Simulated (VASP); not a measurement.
A run of VASP 6.6.1 is set up as follows.

Contents of INCAR:

```
ALGO = Normal ; DIPOL = 0.5 0.5 0.287
EDIFF = 1E-6 ; ENCUT = 400
GGA = PE ; GGA_COMPAT = False
IDIPOL = 3 ; ISIF = 2
ISMEAR = 0 ; LASPH = True
LCHARG = False ; LDIPOL = True
LREAL = False ; LWAVE = False
NBANDS = 18 ; NELM = 120
NELMDL = -8 ; PREC = Accurate
SIGMA = 0.03
```

File KPOINTS:

```
k-points
0
Gamma
  12 12 1
```

The input POSCAR:

```
PtS2
1.0
    3.5753147491      0.0000000000      0.0000000000
   -1.7876573746      3.0963133992      0.0000000000
    0.0000000000      0.0000000000     28.7200000024
S Pt
2 1
Direct
    0.3333333333      0.6666666667      0.2437906179
    0.6666666667      0.3333333333      0.3293291592
    0.0000000000      0.0000000000      0.2865598886
```

Potentials or basis: VASP PAW PBE potentials, release 64 (S, Pt).

Run with:

```bash
$ cat potpaw_PBE.64/S/POTCAR potpaw_PBE.64/Pt/POTCAR > POTCAR
$ mpirun -np 1 vasp_std > vasp.out
```

What does it give for the largest force?

0.037 eV/Å.

What does it give for the band gap on the k mesh?

1.77 eV (least direct gap 1.92 eV).

Forces in eV/Å, atoms in the order of the input:
```
S    0.000  0.000  0.037
S    0.000  0.000 -0.037
Pt   0.000  0.000  0.000
```

Caveat: spin-orbit coupling is left out, which moves the levels of the heavy elements.

Run time: the PBE single point behind this (3 atoms in its input) took 98 s (wall time) on one MPI rank of Intel Xeon 8259CL. The host was shared with other jobs.
